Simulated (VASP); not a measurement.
Input of a VASP 6.6.1 run:

POSCAR

```
BN
1.0
    0.0000000000      1.8048245542      1.8048245542
    1.8048245542      0.0000000000      1.8048245542
    1.8048245542      1.8048245542      0.0000000000
B N
1 1
Direct
    0.0000000000      0.0000000000      0.0000000000
    0.2500000000      0.2500000000      0.2500000000
```

The input INCAR.step1:

```
SYSTEM = BN
PREC = Accurate
ENCUT = 500
EDIFF = 1E-8
ISMEAR = 0
SIGMA = 0.01
LREAL = .FALSE.
LASPH = .TRUE.
NELM = 80
ALGO = Normal
LWAVE = .TRUE.
LCHARG = .FALSE.
GGA = CA
```

INCAR.step2

```
SYSTEM = BN
PREC = Accurate
ENCUT = 500
EDIFF = 1E-8
ISMEAR = 0
SIGMA = 0.01
LREAL = .FALSE.
LASPH = .TRUE.
NELM = 1
ALGO = Exact
LWAVE = .TRUE.
LCHARG = .FALSE.
GGA = CA
NBANDS = 34
LOPTICS = .TRUE.
ISTART = 1
```

Contents of INCAR.step3:

```
SYSTEM = BN
PREC = Accurate
ENCUT = 500
EDIFF = 1E-8
ISMEAR = 0
SIGMA = 0.01
LREAL = .FALSE.
LASPH = .TRUE.
ALGO = EVGW0
LWAVE = .FALSE.
LCHARG = .FALSE.
GGA = CA
NELMGW = 1
NBANDS = 34
ENCUTGW = 100.0
NOMEGA = 48
PRECFOCK = Fast
ISTART = 1
NBANDSGW = 12
```

The input KPOINTS:

```
regular mesh
0
G
  4 4 4
  0 0 0
```

Potentials or basis: VASP PAW LDA potentials, release 64 (B_GW, N_GW).

Command:

```bash
$ cat potpaw_LDA.64/B_GW/POTCAR potpaw_LDA.64/N_GW/POTCAR > POTCAR
$ cp INCAR.step1 INCAR
$ mpirun -np 1 vasp_std > vasp.out
$ cp INCAR.step2 INCAR
$ mpirun -np 1 vasp_std > vasp.out
$ cp INCAR.step3 INCAR
$ mpirun -np 1 vasp_std > vasp.out
```

Estimate the quasiparticle gap.

5.68 eV.

Predict the least direct quasiparticle gap.

10.77 eV.

Predict the band gap on the k mesh, mean-field level.

4.33 eV, indirect (least direct gap 8.68 eV).

Caveat: the k points lie up to 0.75 Å⁻¹ apart; bands, screening cutoff and mesh are small and nothing is extrapolated, so the quasiparticle values aren't converged. A k mesh can miss the band edges.

The VASP run behind this (2 atoms in its input) needed 12 s of wall time on one MPI rank of Intel Xeon 8259CL. The host was shared, so the time is rough.
